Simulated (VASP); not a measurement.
# TiSi2 (P6/mmm) in VASP: further runs

The runs below take TiSi2 through single point, relaxation of cell and atoms, with PBE.

Program: VASP 6.6.1. These are calculated values, not measurements. Logs are shortened: lines on timing, memory, paths and dates and some standing lists are left out, and cuts for length are marked.

**1. The cell of the first run**

It takes space group P6/mmm (No. 191, hexagonal). The conventional cell has a = 4.723 Å, b = 4.723 Å, c = 2.895 Å, α = 90.00°, β = 90.00°, γ = 120.00°. Ti (site symmetry 6/mmm) has 2 Ti at 2.90 Å and 12 Si at 3.09 Å within 3.8 Å. Si (site symmetry -6m2) has 5 Si at 2.73 to 2.90 Å and 6 Ti at 3.09 Å within 3.6 Å.

**2. Single point, PBE**

Input file INCAR:

```
  PREC = Accurate
  ENCUT = 500
  EDIFF = 1E-6
  ISMEAR = 0
  SIGMA = 0.1
  LREAL = False
  LASPH = True
  NELM = 120
  ALGO = Normal
  ISIF = 2
  LWAVE = False
  LCHARG = False
  GGA = PE
  NBANDS = 17
  GGA_COMPAT = False
```

Input file KPOINTS:

```
regular mesh
0
Gamma
  6 6 6
```

Input file POSCAR:

```
TiSi2
1.0
    4.7234642500      0.0000000000      0.0000000000
   -2.3617321200      4.0906400300      0.0000000000
    0.0000000000      0.0000000000      2.8954835800
Ti Si
1 2
Direct
    0.0000000000      0.0000000000      0.0000000000
    0.3333333300      0.6666666700      0.5000000000
    0.6666666700      0.3333333300      0.5000000000
```

Potentials or basis: VASP PAW PBE potentials, release 64 (Ti_sv, Si).

Started as:

```sh
> cat potpaw_PBE.64/Ti_sv/POTCAR potpaw_PBE.64/Si/POTCAR > POTCAR
> mpirun -np 1 vasp_std > vasp.out
```

OUTCAR:

```text
PREC = Accurate
   ENCUT = 500
   EDIFF = 1E-6
   ISMEAR = 0
   LREAL = False
   LASPH = True
   NELM = 120
   ISIF = 2
   GGA = PE

 ion  position               nearest neighbor table
   1  0.000  0.000  0.000-
   2  0.333  0.667  0.500-   3 2.73   3 2.73   3 2.73
   3  0.667  0.333  0.500-   2 2.73   2 2.73   2 2.73

  LATTYP: Found a hexagonal cell.
 ALAT       =     4.7234642500
 C/A-ratio  =     0.6129999989

  Lattice vectors:

 A1 = (   4.7234642500,   0.0000000000,   0.0000000000)
 A2 = (  -2.3617321200,   4.0906400300,   0.0000000000)
 A3 = (   0.0000000000,   0.0000000000,   2.8954835800)

Analysis of symmetry for initial positions (statically):
=====================================================================
 Subroutine PRICEL returns:
 Original cell was already a primitive cell.

 Routine SETGRP: Setting up the symmetry group for a
 hexagonal supercell.

 Subroutine GETGRP returns: Found 24 space group operations
 (whereof 24 operations were pure point group operations)
 out of a pool of 24 trial point group operations.

The static configuration has the point symmetry D_6h.

Analysis of symmetry for dynamics (positions and initial velocities):
=====================================================================
 Subroutine PRICEL returns:
 Original cell was already a primitive cell.

 Routine SETGRP: Setting up the symmetry group for a
 hexagonal supercell.

 Subroutine GETGRP returns: Found 24 space group operations
 (whereof 24 operations were pure point group operations)
 out of a pool of 24 trial point group operations.

The dynamic configuration has the point symmetry D_6h.

 Subroutine INISYM returns: Found 24 space group operations
 (whereof 24 operations are pure point group operations),
 and found     1 'primitive' translations

----------------------------------------------------------------------------------------

                                     Primitive cell

  volume of cell :      55.9465

  direct lattice vectors                    reciprocal lattice vectors
     4.723464250  0.000000000  0.000000000     0.211709023  0.122230261  0.000000000
    -2.361732120  4.090640030  0.000000000     0.000000000  0.244460523  0.000000000
     0.000000000  0.000000000  2.895483580     0.000000000  0.000000000  0.345365454

  length of vectors
     4.723464250  4.723464244  2.895483580     0.244460522  0.244460523  0.345365454

  position of ions in fractional coordinates (direct lattice)
     0.000000000  0.000000000  0.000000000
     0.333333330  0.666666670  0.500000000
     0.666666670  0.333333330  0.500000000

  ion indices of the primitive-cell ions
   primitive index   ion index
                 1           1
                 2           2
                 3           3

----------------------------------------------------------------------------------------

 KPOINTS: regular mesh

Automatic generation of k-mesh.
 Grid dimensions read from file:
 generate k-points for:    6    6    6

 Generating k-lattice:

  Cartesian coordinates                     Fractional coordinates (reciprocal lattice)
     0.035284837  0.020371710  0.000000000     0.166666667  0.000000000  0.000000000
     0.000000000  0.040743420  0.000000000     0.000000000  0.166666667  0.000000000
     0.000000000  0.000000000  0.057560909     0.000000000  0.000000000  0.166666667

  Length of vectors
     0.040743420  0.040743420  0.057560909

  Shift w.r.t. Gamma in fractional coordinates (k-lattice)
     0.000000000  0.000000000  0.000000000

 Subroutine IBZKPT returns following result:
 ===========================================

 Found     28 irreducible k-points:

 Following reciprocal coordinates:
            Coordinates               Weight
  0.000000  0.000000  0.000000      1.000000
  0.166667  0.000000  0.000000      6.000000
  0.333333  0.000000  0.000000      6.000000
  0.500000  0.000000  0.000000      3.000000
  0.166667  0.166667  0.000000      6.000000
  0.333333  0.166667  0.000000     12.000000
[... 16 lines left out ...]
  0.166667  0.000000  0.500000      6.000000
  0.333333  0.000000  0.500000      6.000000
 [... further k-points ...]
   k-points           NKPTS =     28   k-points in BZ     NKDIM =     28   number of bands    NBANDS=     17
   number of dos      NEDOS =    301   number of ions     NIONS =      3
   total plane-waves  NPLWV =  31104
   dimension x,y,z NGX =    36 NGY =   36 NGZ =   24
   dimension x,y,z NGXF=    72 NGYF=   72 NGZF=   48
   ions per type =               1   2
   NGX,Y,Z   is equivalent  to a cutoff of  12.67, 12.67, 13.78 a.u.
   NGXF,Y,Z  is equivalent  to a cutoff of  25.34, 25.34, 27.56 a.u.
 SYSTEM =  unknown system
   PREC   = accura    normal or accurate (medium, high low for compatibility)
   ISTART =      0    job   : 0-new  1-cont  2-samecut
   ICHARG =      2    charge: 1-file 2-atom 10-const
   ISPIN  =      1    spin polarized calculation?
   LNONCOLLINEAR =      F non collinear calculations
   LSORBIT =      F    spin-orbit coupling
   LASPH  =      T    aspherical Exc in radial PAW
   ENCUT  =  500.0 eV  36.75 Ry    6.06 a.u.   8.61  8.61  5.28*2*pi/ulx,y,z
   NELM   =    120;   NELMIN=  2; NELMDL= -5     # of ELM steps
   EDIFF  = 0.1E-05   stopping-criterion for ELM
   LREAL  =      F    real-space projection
   EDIFFG = 0.1E-04   stopping-criterion for IOM
   NSW    =      0    number of steps for IOM
   IBRION =     -1    ionic relax: 0-MD 1-quasi-New 2-CG
   NFREE  =      0    steps in history (QN), initial steepest desc. (CG)
   ISIF   =      2    stress and relaxation
   ISYM   =      2    0-nonsym 1-usesym 2-fastsym
   POTIM  = 0.5000    time-step for ionic-motion
   TEBEG  =    0.0;   TEEND  =   0.0 temperature during run
   PSTRESS=    0.0 pullay stress
   NELECT =      20.0000    total number of electrons
   NUPDOWN=      -1.0000    fix difference up-down
   EMIN   =  10.00;   EMAX   =-10.00  energy-range for DOS
   EFERMI =   0.00;   METHOD = LEGACY
   ISMEAR =     0;   SIGMA  =   0.10  broadening in eV -4-tet -1-fermi 0-gaus
   EFERMI_NEDOS =   21; number of points for ismear=-14 and -15
   IALGO  =     38    algorithm
   IMIX   =      4    mixing-type and parameters
     AMIX     =   0.40;   BMIX     =  1.00
     AMIX_MAG =   1.60;   BMIX_MAG =  1.00
  volume/ion in A,a.u.               =      18.65       125.85
  Fermi-wavevector in a.u.,A,eV,Ry     =   1.161878  2.195631 18.367325  1.349960
  Thomas-Fermi vector in A             =   2.298445
   LORBIT       =      0    0 simple, 1 ext, 2 COOP (PROOUT), +10 PAW based schemes
   GGA     = PE    functional components
   LHFCALC =     F    Hartree Fock is set to
   AEXX    =    0.0000 exact exchange contribution
   IVDW    =     0    specifies the selected vdW correction
   LEPSILON=     F    determine dielectric tensor
   LRPA    =     F    only Hartree local field effects (RPA)
 non-spin polarized calculation
 Gauss-broadening in eV      SIGMA  =   0.10
  energy-cutoff  :      500.00
  volume of cell :       55.95
 maximum number of plane-waves:      1450
 NGX is ok and might be reduce to    36

 number of electron      20.0000008 magnetization

 Free energy of the ion-electron system (eV)
  ---------------------------------------------------
  ext. energy  EPLUGINS =         0.00000000
  ---------------------------------------------------
  free energy    TOTEN  =       -18.31906272 eV

  energy without entropy =      -18.29557929  energy(sigma->0) =      -18.30732100

 E-fermi :   7.3756     XC(G=0): -10.4877

 val. band max:        7.3742298344   @ k =   0.5000   0.0000   0.1667
 cond. band min:       7.3824898263   @ k =   0.5000   0.0000   0.1667
 fundamental gap:      0.0082599919
 Fermi energy:         7.3755976805

 k-point     1 :       0.0000    0.0000    0.0000
  band No.  band energies     occupation
      1     -49.9300      2.00000
      2     -26.2252      2.00000
      3     -26.2252      2.00000
      4     -25.8826      2.00000
      5      -3.8888      2.00000
      6       2.5164      2.00000
[... 9 lines left out ...]
     16      11.5960      0.00000
     17      11.8512      0.00000

 k-point     2 :       0.1667    0.0000    0.0000
  band No.  band energies     occupation
      1     -49.9300      2.00000
      2     -26.2261      2.00000
      3     -26.2254      2.00000
      4     -25.8826      2.00000
      5      -3.6664      2.00000
      6       1.1571      2.00000
[... 9 lines left out ...]
     16      12.1498      0.00000
     17      12.5421      0.00000

 k-point     3 :       0.3333    0.0000    0.0000
  band No.  band energies     occupation
      1     -49.9300      2.00000
      2     -26.2277      2.00000
      3     -26.2258      2.00000
      4     -25.8826      2.00000
      5      -3.0385      2.00000
      6      -0.3727      2.00000
[... 9 lines left out ...]
     16      12.8684      0.00000
     17      13.9021      0.00000

 k-point     4 :       0.5000    0.0000    0.0000
  band No.  band energies     occupation
      1     -49.9300      2.00000
      2     -26.2285      2.00000
      3     -26.2260      2.00000
      4     -25.8825      2.00000
      5      -2.3969      2.00000
      6      -1.3168      2.00000
[... 9 lines left out ...]
     16      12.8708      0.00000
     17      13.2317      0.00000
[... 343 lines left out ...]
      1     -49.8889      2.00000
      2     -26.2361      2.00000
      3     -26.1854      2.00000
      4     -26.1854      2.00000
      5      -0.7424      2.00000
      6       1.8018      2.00000
[... 9 lines left out ...]
     16      12.9270      0.00000
     17      13.0105      0.00000

 k-point    23 :       0.1667    0.0000    0.5000
  band No.  band energies     occupation
      1     -49.8889      2.00000
      2     -26.2360      2.00000
      3     -26.1859      2.00000
      4     -26.1855      2.00000
      5      -0.5816      2.00000
      6       2.0268      2.00000
[... 9 lines left out ...]
     16      11.2077      0.00000
     17      11.8689      0.00000

 k-point    24 :       0.3333    0.0000    0.5000
  band No.  band energies     occupation
      1     -49.8889      2.00000
      2     -26.2356      2.00000
      3     -26.1870      2.00000
      4     -26.1858      2.00000
      5      -0.1330      2.00000
      6       2.6536      2.00000
[... 9 lines left out ...]
     16      10.6012      0.00000
     17      11.4646      0.00000

 [... further k-points ...]

------------------------ aborting loop because EDIFF is reached ----------------------------------------

  FORCE on cell =-STRESS in cart. coord.  units (eV):
  Direction    XX          YY          ZZ          XY          YZ          ZX
  --------------------------------------------------------------------------------------
  -------------------------------------------------------------------------------------
  Total       -5.8340908     -5.8340908     -7.8997910     -0.0000000      0.0000000     -0.0000000
  in kB     -167.0747290   -167.0747286   -226.2315541     -0.0000002      0.0000000     -0.0000000
  external PRESSURE =    -186.7936706 kB  Pullay stress =       0.0000000 kB

 VOLUME and BASIS-vectors are now :
 -----------------------------------------------------------------------------
  energy-cutoff  :      500.00
  volume of cell :       55.95
      direct lattice vectors                 reciprocal lattice vectors
     4.723464250  0.000000000  0.000000000     0.211709023  0.122230261  0.000000000
    -2.361732120  4.090640030  0.000000000     0.000000000  0.244460523  0.000000000
     0.000000000  0.000000000  2.895483580     0.000000000  0.000000000  0.345365454

 POSITION                                       TOTAL-FORCE (eV/Angst)
 -----------------------------------------------------------------------------------
      0.00000      0.00000      0.00000        -0.000000      0.000000     -0.000000
     -0.00000      2.72709      1.44774        -0.000000      0.000000     -0.000000
      2.36173      1.36355      1.44774         0.000000      0.000000      0.000000
 -----------------------------------------------------------------------------------
    total drift:                               -0.000000      0.000000     -0.000000

  FREE ENERGIE OF THE ION-ELECTRON SYSTEM (eV)
  ---------------------------------------------------
  free  energy   TOTEN  =       -18.3190627157 eV

  energy  without entropy=      -18.2955792909  energy(sigma->0) =      -18.30732100
```

Run time: 38 s. Hardware: 1 thread of Intel Xeon (Emerald Rapids), shared host; peak memory 0.19 GiB.

What came out:

- Free energy: -18.3191 eV
- Pressure: -18.7 GPa
- Band gap on the k mesh: zero (bands 10 and 11 overlap by 1.89 eV)

Levels at points of the mesh, in eV from the Fermi level:
```
           k point  band 7  band 8  band 9  band 10  band 11  band 12  band 13  band 14
(0.00, 0.00, 0.00)   -3.86   -3.86   -1.23    -0.57    -0.57     1.81     1.81     2.36
(0.50, 0.00, 0.00)   -4.18   -3.51   -0.41    -0.23     1.53     1.63     1.77     3.16
(0.00, 0.00, 0.50)   -1.51   -1.51   -1.13    -0.86    -0.86    -0.35     0.01     0.01
(0.50, 0.00, 0.50)   -4.05   -3.40   -2.99     0.11     0.75     0.85     1.07     1.89
```

Caveat: the k points lie up to 0.36 Å⁻¹ apart, too coarse for converged energies and pressures of a metal.

**3. Relaxation of cell and atoms, PBE**

Input file INCAR:

```
SYSTEM = TiSi2
ALGO     = Normal         ! electronic algorithm
EDIFF    = 1E-7           ! SCF threshold, eV
EDIFFG   = -0.04          ! ionic threshold
ENCUT    = 500            ! plane-wave cutoff, eV
GGA      = PE             ! functional
GGA_COMPAT= .False.      
IBRION   = 2              ! ionic algorithm
ISIF     = 3              ! what is computed and relaxed
ISMEAR   = 0              ! smearing method
LASPH    = .True.         ! aspherical terms in the spheres
LCHARG   = .False.        ! write CHGCAR
LREAL    = .False.        ! projectors in reciprocal space
LWAVE    = .False.        ! write WAVECAR
NELM     = 120            ! most SCF steps
NELMIN   = 4            
NSW      = 90             ! ionic steps
PREC     = Accurate       ! precision mode
SIGMA    = 0.1            ! smearing width, eV
```

Input file KPOINTS:

```
k-points
0
Gamma
  6 6 6
  0 0 0
```

POSCAR is that of step 2.

Potentials or basis: VASP PAW PBE potentials, release 64 (Ti_sv, Si).

Started as:

```sh
> cat potpaw_PBE.64/Ti_sv/POTCAR potpaw_PBE.64/Si/POTCAR > POTCAR
> mpirun -np 1 vasp_std > vasp.out
```

Run time: 84 s. Hardware: 1 thread of Intel Xeon 8481C, shared host; peak memory 0.19 GiB.

It converged, with:

```yaml
Free_energy: -19.4273 eV
Relaxed_volume: 14.19 Å³/atom
Relaxed_cell: a = 4.394 Å, b = 4.394 Å, c = 2.546 Å, α = 90.00°, β = 90.00°, γ = 120.00°
Space_group_after_relaxing_to_0.1_Å: P6/mmm (No. 191)
Energy_gained_by_relaxing: 369.4 meV/atom
Ionic_steps: 6
Pressure_after_relaxing: -0.1 GPa
Band_gap_on_the_k_mesh: zero (bands 10 and 11 overlap by 2.89 eV)
```

Step by step:
| step | energy change (eV) | largest force (eV/Å) | pressure (GPa) | volume (Å³) |
| --- | --- | --- | --- | --- |
| 1 | 0.0000 | 0.0000 | -18.68 | 55.95 |
| 2 | -1.0434 | 0.0000 | 8.56 | 40.11 |
| 3 | -1.0978 | 0.0000 | 0.46 | 42.26 |
| 4 | -1.0973 | 0.0000 | -0.36 | 42.51 |
| 5 | -1.1078 | 0.0000 | -0.20 | 42.56 |
| 6 | -1.1083 | 0.0000 | -0.13 | 42.57 |

Final structure:
```yaml
crystal:
  lattice:
    - [4.39392, 0.00000, 0.00000]
    - [-2.19696, 3.80524, 0.00000]
    - [0.00000, 0.00000, 2.54625]
  atoms:
    - { symbol: Ti, position: [0.00000, 0.00000, 0.00000] }
    - { symbol: Si, position: [0.33333, 0.66667, 0.50000] }
    - { symbol: Si, position: [0.66667, 0.33333, 0.50000] }
```

Levels at points of the mesh, in eV from the Fermi level:
| k point | band 7 | band 8 | band 9 | band 10 | band 11 | band 12 | band 13 | band 14 |
| --- | --- | --- | --- | --- | --- | --- | --- | --- |
| (0.00, 0.00, 0.00) | -5.34 | -5.33 | -1.61 | -1.11 | -1.11 | 2.97 | 2.97 | 3.31 |
| (0.50, 0.00, 0.00) | -5.44 | -4.24 | -0.80 | -0.69 | 2.35 | 2.68 | 2.92 | 3.33 |
| (0.00, 0.00, 0.50) | -2.29 | -2.29 | -1.05 | -0.90 | -0.90 | -0.32 | -0.32 | 1.23 |
| (0.50, 0.00, 0.50) | -5.38 | -4.64 | -3.78 | 0.92 | 1.16 | 1.20 | 1.68 | 2.14 |

Caveat: the k points lie up to 0.41 Å⁻¹ apart in the final cell, too coarse for converged energies and pressures of a metal; the volume moved by over 15 % at a fixed basis, so the end points are rough.

The gap in the log of VASP goes by the Fermi energy; the results here count the filled bands.